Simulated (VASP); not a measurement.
Wanted: the native input for a VASP 6.6.1 run.

| Item | Value |
| --- | --- |
| Task | single point |
| Functional | r2SCAN |
| Potentials or basis | VASP PAW PBE potentials, release 64 (Cr_pv, O) |
| Cutoff | 520 eV |
| k mesh | 4 × 4 × 4 |
| Occupations | fermi-dirac, width 0.03 eV |
| Spin | collinear spin, ferromagnetic start |
| Starting moments | [3.0, 3.0, 3.0, 3.0, 0.0, 0.0, 0.0, 0.0, 0.0, 0.0] μB |
| Dipole correction | no |
| Further INCAR settings | ALGO = Normal; EDIFF = 1e-06; NBANDS = 57 |

The system is Cr2O3.

```
Cr O
1.0
     2.41365    1.39352    4.42133
    -2.41365    1.39352    4.42133
     0.00000   -2.78704    4.42133
Cr O
4 6
Direct
  0.34700 0.34700 0.34700
  0.15300 0.15300 0.15300
  0.65300 0.65300 0.65300
  0.84700 0.84700 0.84700
  0.56050 0.93950 0.25000
  0.25000 0.56050 0.93950
  0.93950 0.25000 0.56050
  0.43950 0.06050 0.75000
  0.75000 0.43950 0.06050
  0.06050 0.75000 0.43950
```

These files were run (other wordings do the same):

POSCAR

```
Cr2O3
1.0
    2.4136490400      1.3935209200      4.4213300000
   -2.4136490400      1.3935209200      4.4213300000
    0.0000000000     -2.7870418500      4.4213300000
Cr O
4 6
Direct
    0.3470000000      0.3470000000      0.3470000000
    0.1530000000      0.1530000000      0.1530000000
    0.6530000000      0.6530000000      0.6530000000
    0.8470000000      0.8470000000      0.8470000000
    0.5605000000      0.9395000000      0.2500000000
    0.2500000000      0.5605000000      0.9395000000
    0.9395000000      0.2500000000      0.5605000000
    0.4395000000      0.0605000000      0.7500000000
    0.7500000000      0.4395000000      0.0605000000
    0.0605000000      0.7500000000      0.4395000000
```

INCAR.step1

```
  ALGO = Normal
  EDIFF = 1E-4
  ENCUT = 520
  GGA = PE
  ISMEAR = -1
  ISPIN = 2
  LASPH = True
  LCHARG = False
  LMAXMIX = 4
  LREAL = False
  LWAVE = True
  MAGMOM = 3 3 3 3 0 0 0 0 0 0
  NBANDS = 57
  NELM = 150
  PREC = Accurate
  SIGMA = 0.03
```

INCAR.step2

```
  ALGO = Normal
  EDIFF = 1E-6
  ENCUT = 520
  ISIF = 2
  ISMEAR = -1
  ISPIN = 2
  ISTART = 1
  LASPH = True
  LCHARG = False
  LMAXMIX = 4
  LMIXTAU = True
  LORBIT = 11
  LREAL = False
  LWAVE = False
  MAGMOM = 3 3 3 3 0 0 0 0 0 0
  METAGGA = R2SCAN
  NBANDS = 57
  NELM = 150
  PREC = Accurate
  SIGMA = 0.03
```

KPOINTS

```
k-points
0
Gamma
  4 4 4
```

Potentials or basis: VASP PAW PBE potentials, release 64 (Cr_pv, O).

Run with:

```sh
$ cat potpaw_PBE.64/Cr_pv/POTCAR potpaw_PBE.64/O/POTCAR > POTCAR
$ cp INCAR.step1 INCAR
$ mpirun -np 1 vasp_std > vasp.out
$ cp INCAR.step2 INCAR
$ mpirun -np 1 vasp_std > vasp.out
```

Results of the run:

```json
{
 "Pressure": "27.2 GPa",
 "Largest force": "0.745 eV/Å",
 "Band gap on the k mesh": "1.10 eV",
 "Net moment": "12.00 μB per cell",
 "Site moments": "Cr +2.88; O +0.02 μB",
 "Valence electrons inside the program's atomic spheres": "Cr 11.00; O 5.16"
}
```

Caveat: the cell stands under pressure; the PAW data sets were made with another functional, which shifts forces and pressure a little; the run started ferromagnetic, and an antiferromagnetic order may lie lower in energy.

It took 11 min on 1 thread of Intel(R) Xeon(R) Processor (Emerald Rapids), on a shared host, peak memory 0.37 GiB.
